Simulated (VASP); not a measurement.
# InGaN2 (P3m1) in VASP: single point with PBEsol

Aim: the single point of InGaN2 with PBEsol.

Everything below comes from runs of VASP 6.6.1. Logs are shortened: lines on timing, memory, paths and dates and some standing lists are left out, and cuts for length are marked.

**1. The cell of the first run**

The structure is trigonal, space group P3m1 (No. 156). The conventional cell has a = 3.354 Å, b = 3.354 Å, c = 11.001 Å, α = 90.00°, β = 90.00°, γ = 120.00°. In (site symmetry 3m) has 4 N at 2.10 to 2.14 Å within 2.8 Å. In (site symmetry 3m) has 4 N at 2.11 to 2.17 Å within 2.8 Å. Ga (site symmetry 3m) has 4 N at 1.95 to 2.02 Å within 2.6 Å. Within 2.6 Å of Ga (site symmetry 3m) lie 4 N at 1.93 to 2.02 Å. N (site symmetry 3m) has 4 In at 2.11 to 2.14 Å within 2.8 Å. N (site symmetry 3m) has 4 Ga at 1.95 to 2.02 Å within 2.6 Å. Within 2.7 Å of N (site symmetry 3m) lie 3 Ga at 2.02 Å and 1 In at 2.17 Å. Within 2.6 Å of N (site symmetry 3m) lie 1 Ga at 1.93 Å and 3 In at 2.10 Å.

**2. Single point, PBEsol**

Contents of INCAR:

```
ALGO = Normal
EDIFF = 1E-6
ENCUT = 600
GGA = PS
GGA_COMPAT = False
ISIF = 2
ISMEAR = 0
LASPH = True
LCHARG = True
LELF = True
LREAL = False
LVHAR = True
LWAVE = False
NBANDS = 46
NELM = 120
PREC = Accurate
SIGMA = 0.01
```

Contents of KPOINTS:

```
k-points
0
Gamma
  6 6 2
```

Contents of POSCAR:

```
InGaN2
1.0
    3.3539952600      0.0000000000      0.0000000000
   -1.6769976300      2.9046450993      0.0000000000
    0.0000000000      0.0000000000     11.0014623483
In Ga N
2 2 4
Direct
    0.3333333333      0.6666666667     -0.0092068349
    0.6666666667      0.3333333333      0.2608122858
    0.3333333333      0.6666666667      0.5116226195
    0.6666666667      0.3333333333      0.7416931860
    0.3333333333      0.6666666667      0.1854699211
    0.3333333333      0.6666666667      0.6885666220
    0.6666666667      0.3333333333      0.4583040623
    0.6666666667      0.3333333333      0.9167381383
```

Potentials or basis: VASP PAW PBE potentials, release 64 (In_d, Ga_d, N).

Launch:

```bash
> cat potpaw_PBE.64/In_d/POTCAR potpaw_PBE.64/Ga_d/POTCAR potpaw_PBE.64/N/POTCAR > POTCAR
> mpirun -np 1 vasp_std > vasp.out
```

OUTCAR:

```text
EDIFF = 1E-6
   ENCUT = 600
   GGA = PS
   ISIF = 2
   ISMEAR = 0
   LASPH = True
   LREAL = False
   NELM = 120
   PREC = Accurate

 ion  position               nearest neighbor table
   1  0.333  0.667  0.991-   8 2.10   8 2.10   8 2.10   5 2.14   4 3.36   4 3.36   4 3.36   2 3.55
                             2 3.55   2 3.55
   2  0.667  0.333  0.261-   5 2.11   5 2.11   5 2.11   7 2.17   3 3.37   3 3.37   3 3.37   1 3.55
                             1 3.55   1 3.55
   3  0.333  0.667  0.512-   6 1.95   7 2.02   7 2.02   7 2.02   2 3.37   2 3.37   2 3.37
   4  0.667  0.333  0.742-   8 1.93   6 2.02   6 2.02   6 2.02   1 3.36   1 3.36   1 3.36
   5  0.333  0.667  0.185-   2 2.11   2 2.11   2 2.11   1 2.14
   6  0.333  0.667  0.689-   3 1.95   4 2.02   4 2.02   4 2.02
   7  0.667  0.333  0.458-   3 2.02   3 2.02   3 2.02   2 2.17
   8  0.667  0.333  0.917-   4 1.93   1 2.10   1 2.10   1 2.10

  LATTYP: Found a hexagonal cell.
 ALAT       =     3.3539952600
 C/A-ratio  =     3.2801067072

  Lattice vectors:

 A1 = (   3.3539952600,   0.0000000000,   0.0000000000)
 A2 = (  -1.6769976300,   2.9046450993,   0.0000000000)
 A3 = (   0.0000000000,   0.0000000000,  11.0014623483)

Analysis of symmetry for initial positions (statically):
=====================================================================
 Subroutine PRICEL returns:
 Original cell was already a primitive cell.

 Routine SETGRP: Setting up the symmetry group for a
 hexagonal supercell.

 Subroutine GETGRP returns: Found  6 space group operations
 (whereof  6 operations were pure point group operations)
 out of a pool of 24 trial point group operations.

The static configuration has the point symmetry C_3v.

Analysis of symmetry for dynamics (positions and initial velocities):
=====================================================================
 Subroutine PRICEL returns:
 Original cell was already a primitive cell.

 Routine SETGRP: Setting up the symmetry group for a
 hexagonal supercell.

 Subroutine GETGRP returns: Found  6 space group operations
 (whereof  6 operations were pure point group operations)
 out of a pool of 24 trial point group operations.

The dynamic configuration has the point symmetry C_3v.

 Subroutine INISYM returns: Found  6 space group operations
 (whereof  6 operations are pure point group operations),
 and found     1 'primitive' translations

----------------------------------------------------------------------------------------

                                     Primitive cell

  volume of cell :     107.1781

  direct lattice vectors                    reciprocal lattice vectors
     3.353995260  0.000000000  0.000000000     0.298151882  0.172138070  0.000000000
    -1.676997630  2.904645099  0.000000000     0.000000000  0.344276139  0.000000000
     0.000000000  0.000000000 11.001462348     0.000000000  0.000000000  0.090897007

  length of vectors
     3.353995260  3.353995260 11.001462348     0.344276139  0.344276139  0.090897007

  position of ions in fractional coordinates (direct lattice)
     0.333333333  0.666666667  0.990793165
     0.666666667  0.333333333  0.260812286
     0.333333333  0.666666667  0.511622620
     0.666666667  0.333333333  0.741693186
     0.333333333  0.666666667  0.185469921
     0.333333333  0.666666667  0.688566622
     0.666666667  0.333333333  0.458304062
     0.666666667  0.333333333  0.916738138

  ion indices of the primitive-cell ions
   primitive index   ion index
                 1           1
                 2           2
                 3           3
                 4           4
                 5           5
                 6           6
                 7           7
                 8           8

----------------------------------------------------------------------------------------

 KPOINTS: k-points

Automatic generation of k-mesh.
 Grid dimensions read from file:
 generate k-points for:    6    6    2

 Generating k-lattice:

  Cartesian coordinates                     Fractional coordinates (reciprocal lattice)
     0.049691980  0.028689678  0.000000000     0.166666667  0.000000000  0.000000000
     0.000000000  0.057379357  0.000000000     0.000000000  0.166666667  0.000000000
     0.000000000  0.000000000  0.045448503     0.000000000  0.000000000  0.500000000

  Length of vectors
     0.057379357  0.057379357  0.045448503

  Shift w.r.t. Gamma in fractional coordinates (k-lattice)
     0.000000000  0.000000000  0.000000000

 Subroutine IBZKPT returns following result:
 ===========================================

 Found     14 irreducible k-points:

 Following reciprocal coordinates:
            Coordinates               Weight
  0.000000  0.000000  0.000000      1.000000
  0.166667  0.000000  0.000000      6.000000
  0.333333  0.000000  0.000000      6.000000
  0.500000  0.000000  0.000000      3.000000
  0.166667  0.166667  0.000000      6.000000
  0.333333  0.166667  0.000000     12.000000
  0.333333  0.333333  0.000000      2.000000
  0.000000  0.000000  0.500000      1.000000
  0.166667  0.000000  0.500000      6.000000
  0.333333  0.000000  0.500000      6.000000
  0.500000  0.000000  0.500000      3.000000
  0.166667  0.166667  0.500000      6.000000
  0.333333  0.166667  0.500000     12.000000
  0.333333  0.333333  0.500000      2.000000
   k-points           NKPTS =     14   k-points in BZ     NKDIM =     14   number of bands    NBANDS=     46
   number of dos      NEDOS =    301   number of ions     NIONS =      8
   total plane-waves  NPLWV =  70560
   dimension x,y,z NGX =    28 NGY =   28 NGZ =   90
   dimension x,y,z NGXF=    56 NGYF=   56 NGZF=  180
   ions per type =               2   2   4
   NGX,Y,Z   is equivalent  to a cutoff of  13.88, 13.88, 13.60 a.u.
   NGXF,Y,Z  is equivalent  to a cutoff of  27.76, 27.76, 27.20 a.u.
 SYSTEM =  unknown system
   PREC   = accura    normal or accurate (medium, high low for compatibility)
   ISTART =      0    job   : 0-new  1-cont  2-samecut
   ICHARG =      2    charge: 1-file 2-atom 10-const
   ISPIN  =      1    spin polarized calculation?
   LNONCOLLINEAR =      F non collinear calculations
   LSORBIT =      F    spin-orbit coupling
   LASPH  =      T    aspherical Exc in radial PAW
   ENCUT  =  600.0 eV  44.10 Ry    6.64 a.u.   6.70  6.70 21.97*2*pi/ulx,y,z
   NELM   =    120;   NELMIN=  2; NELMDL= -5     # of ELM steps
   EDIFF  = 0.1E-05   stopping-criterion for ELM
   LREAL  =      F    real-space projection
[... 7 lines left out ...]
   TEBEG  =    0.0;   TEEND  =   0.0 temperature during run
   PSTRESS=    0.0 pullay stress
   NELECT =      72.0000    total number of electrons
   NUPDOWN=      -1.0000    fix difference up-down
   EMIN   =  10.00;   EMAX   =-10.00  energy-range for DOS
   EFERMI =   0.00;   METHOD = LEGACY
   ISMEAR =     0;   SIGMA  =   0.01  broadening in eV -4-tet -1-fermi 0-gaus
   EFERMI_NEDOS =   21; number of points for ismear=-14 and -15
   IALGO  =     38    algorithm
   IMIX   =      4    mixing-type and parameters
     AMIX     =   0.40;   BMIX     =  1.00
     AMIX_MAG =   1.60;   BMIX_MAG =  1.00
  volume/ion in A,a.u.               =      13.40        90.41
  Fermi-wavevector in a.u.,A,eV,Ry     =   1.433784  2.709459 27.969988  2.055736
  Thomas-Fermi vector in A             =   2.553264
   LORBIT       =      0    0 simple, 1 ext, 2 COOP (PROOUT), +10 PAW based schemes
   GGA     = PS    functional components
   LHFCALC =     F    Hartree Fock is set to
   AEXX    =    0.0000 exact exchange contribution
   IVDW    =     0    specifies the selected vdW correction
   LEPSILON=     F    determine dielectric tensor
   LRPA    =     F    only Hartree local field effects (RPA)
 non-spin polarized calculation
 Gauss-broadening in eV      SIGMA  =   0.01
  energy-cutoff  :      600.00
  volume of cell :      107.18
 maximum number of plane-waves:      3607
 NGX is ok and might be reduce to    28
   NGX = 13   NGY = 13   NGZ = 43

 number of electron      72.0000011 magnetization

 Free energy of the ion-electron system (eV)
  ---------------------------------------------------
  ext. energy  EPLUGINS =         0.00000000
  ---------------------------------------------------
  free energy    TOTEN  =       -48.79821125 eV

  energy without entropy =      -48.79821125  energy(sigma->0) =      -48.79821125

 E-fermi :   6.2790     XC(G=0): -11.3903

 val. band max:        6.1709126309   @ k =   0.0000   0.0000   0.0000
 cond. band min:       6.3708474203   @ k =   0.0000   0.0000   0.0000
 fundamental gap:      0.1999347894
 Fermi energy:         6.2790310006

 k-point     1 :       0.0000    0.0000    0.0000
  band No.  band energies     occupation
      1      -9.4017      2.00000
      2      -9.0335      2.00000
      3      -8.9549      2.00000
      4      -8.8816      2.00000
      5      -7.6944      2.00000
      6      -7.6944      2.00000
[... 38 lines left out ...]
     45      14.7151      0.00000
     46      15.5180      0.00000

 k-point     2 :       0.1667    0.0000    0.0000
  band No.  band energies     occupation
      1      -9.2395      2.00000
      2      -8.9767      2.00000
      3      -8.9488      2.00000
      4      -8.8648      2.00000
      5      -7.6614      2.00000
      6      -7.6473      2.00000
[... 38 lines left out ...]
     45      15.0339      0.00000
     46      15.3778      0.00000

 k-point     3 :       0.3333    0.0000    0.0000
  band No.  band energies     occupation
      1      -9.0365      2.00000
      2      -9.0080      2.00000
      3      -8.9043      2.00000
      4      -8.8265      2.00000
      5      -7.6143      2.00000
      6      -7.6103      2.00000
[... 528 lines left out ...]
     45      14.0234      0.00000
     46      14.2736      0.00000

 k-point    14 :       0.3333    0.3333    0.5000
  band No.  band energies     occupation
      1      -9.0333      2.00000
      2      -9.0009      2.00000
      3      -8.8210      2.00000
      4      -8.7903      2.00000
      5      -7.6343      2.00000
      6      -7.5643      2.00000
[... 38 lines left out ...]
     45      13.5626      0.00000
     46      13.7253      0.00000

------------------------ aborting loop because EDIFF is reached ----------------------------------------

  FORCE on cell =-STRESS in cart. coord.  units (eV):
  Direction    XX          YY          ZZ          XY          YZ          ZX
  --------------------------------------------------------------------------------------
  -------------------------------------------------------------------------------------
  Total       -0.0519956     -0.0519956     -0.1541415     -0.0000000      0.0000000      0.0000000
  in kB       -0.7772687     -0.7772687     -2.3042213     -0.0000000      0.0000000      0.0000000
  external PRESSURE =      -1.2862529 kB  Pullay stress =       0.0000000 kB

 VOLUME and BASIS-vectors are now :
 -----------------------------------------------------------------------------
  energy-cutoff  :      600.00
  volume of cell :      107.18
      direct lattice vectors                 reciprocal lattice vectors
     3.353995260  0.000000000  0.000000000     0.298151882  0.172138070  0.000000000
    -1.676997630  2.904645099  0.000000000     0.000000000  0.344276139  0.000000000
     0.000000000  0.000000000 11.001462348     0.000000000  0.000000000  0.090897007

 POSITION                                       TOTAL-FORCE (eV/Angst)
 -----------------------------------------------------------------------------------
     -0.00000      1.93643     10.90017        -0.000000      0.000000     -0.006417
      1.67700      0.96822      2.86932         0.000000     -0.000000     -0.015749
     -0.00000      1.93643      5.62860         0.000000     -0.000000      0.019219
      1.67700      0.96822      8.15971         0.000000      0.000000      0.034224
     -0.00000      1.93643      2.04044        -0.000000     -0.000000      0.008163
     -0.00000      1.93643      7.57524         0.000000     -0.000000     -0.024571
      1.67700      0.96822      5.04201        -0.000000     -0.000000      0.011462
      1.67700      0.96822     10.08546         0.000000     -0.000000     -0.026332
 -----------------------------------------------------------------------------------
    total drift:                               -0.000000     -0.000000      0.000656

  FREE ENERGIE OF THE ION-ELECTRON SYSTEM (eV)
  ---------------------------------------------------
  free  energy   TOTEN  =       -48.7982112545 eV

  energy  without entropy=      -48.7982112545  energy(sigma->0) =      -48.79821125
```

It took 2.8 min on 1 thread of Intel Xeon (Emerald Rapids), shared host; peak memory 0.28 GiB.

Results:

| Item | Value |
| --- | --- |
| Free energy | -48.7982 eV |
| Pressure | -0.1 GPa |
| Largest force | 0.034 eV/Å |
| Band gap on the k mesh | 0.20 eV |

Forces in eV/Å, atoms in the order of the input:
```
In   0.000  0.000 -0.006
In   0.000  0.000 -0.016
Ga   0.000  0.000  0.019
Ga   0.000  0.000  0.034
N    0.000  0.000  0.008
N    0.000  0.000 -0.025
N    0.000  0.000  0.011
N    0.000  0.000 -0.026
```

Caveat: semilocal functionals underestimate gaps, and a narrow one can read as zero; the PAW data sets were made with another functional, which shifts forces and pressure a little; spin-orbit coupling is left out, which moves the levels of the heavy elements.
